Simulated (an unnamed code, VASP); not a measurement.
One calculation of ZnOs2, two programs

INCAR

```
ALGO     = Fast           # electronic algorithm
EDIFF    = 1E-6           # SCF threshold, eV
EDIFFG   = -0.01          # ionic threshold
ENCUT    = 600            # plane-wave cutoff, eV
GGA      = PE             # functional
IBRION   = 2              # ionic algorithm
ISIF     = 3              # what is computed and relaxed
ISMEAR   = 0              # smearing method
LASPH    = True           # aspherical terms in the spheres
LCHARG   = False          # write CHGCAR
LREAL    = False          # projectors in reciprocal space
LWAVE    = False          # write WAVECAR
NELM     = 60             # most SCF steps
NSW      = 100            # ionic steps
PREC     = Accurate       # precision mode
SIGMA    = 0.1            # smearing width, eV
```

The input KPOINTS:

```
k-points
0
Gamma
  12 12 18
```

The input POSCAR:

```
ZnOs2
1.0
    4.3748250514      0.0000000000      0.0000000000
   -2.1874125257      3.7887096316      0.0000000000
    0.0000000000      0.0000000000      2.6892680181
Zn Os
1 2
Direct
    0.0000000000      0.0000000000      0.0000000000
    0.3333333333      0.6666666667      0.5000000000
    0.6666666667      0.3333333333      0.5000000000
```

Input for the unnamed code:

```yaml
crystal:
  lattice:
    - [4.3748250514, 0.0, 0.0]
    - [-2.1874125257, 3.7887096316, 0.0]
    - [0.0, 0.0, 2.6892680181]
  atoms:
    - { symbol: Zn, position: [0.0, 0.0, 0.0] }
    - { symbol: Os, position: [0.3333333333, 0.6666666667, 0.5] }
    - { symbol: Os, position: [0.6666666667, 0.3333333333, 0.5] }
basis:
  ecutwfc: 420
kpoints:
  mp_grid: { grid: [12, 12, 18] }
hamiltonian:
  xc: pbe
scf:
  occupations: { method: gaussian, width: 0.1 }
output:
  forces: true
  stress: true
  eigenvalues: true
relax:
  adjacent_minimum: "off"
  f_tol: 0.01
  max_steps: 80
  cell: { stress_tol: 0.05 }
```

Alike in both runs: task relaxation of cell and atoms; functional PBE; k mesh 12 × 12 × 18; occupations gaussian, width 0.1 eV; no spin polarisation.

|  | VASP | unnamed code |
| --- | --- | --- |
| version | VASP 6.6.1 | unnamed code |
| potentials or method | VASP PAW PBE potentials, release 64 (Zn, Os) | scalar-relativistic, plane waves, PAW |
| plane-wave cutoff (eV) | 600 | 420 |
| valence electrons in the cell | 28 | 44 |

```csv
,VASP,unnamed code,unnamed code less VASP
"gap on the k mesh at the Fermi level, each at its own relaxed structure (eV)",none,none,-
relaxed volume (Å³/atom),14.84,14.84,-0.004
relaxed length of the cell vector where the two differ most in proportion (Å),2.697,2.695,-0.0023
```

A gap of «none» marks a metal or a gap that the smearing closes. VASP's potentials hold 28 valence electrons a cell and the unnamed code's 44, so a difference there can come from the potentials and not from the codes.

Neither program's run includes spin-orbit coupling.

Run times:

|  | unnamed code | VASP |
| --- | --- | --- |
| wall time | 25 s | not given |
| run on | 1 thread | 1 core |
| processor | Intel Xeon 6975P-C (Granite Rapids) | Intel Xeon Platinum 8488C (Sapphire Rapids) |
| launch command | `dft run input.yaml --threads 1 --pin off --max-ram 2560MiB --backend cpu --events-out ev --progress --plain --runs-dir out` | `mpirun -np 1 vasp_std > vasp.out` |

Each run was timed once on a host shared with other jobs, which can slow it. The unnamed code's time covers its whole relaxation, of 4 steps. The unnamed code was a development build.
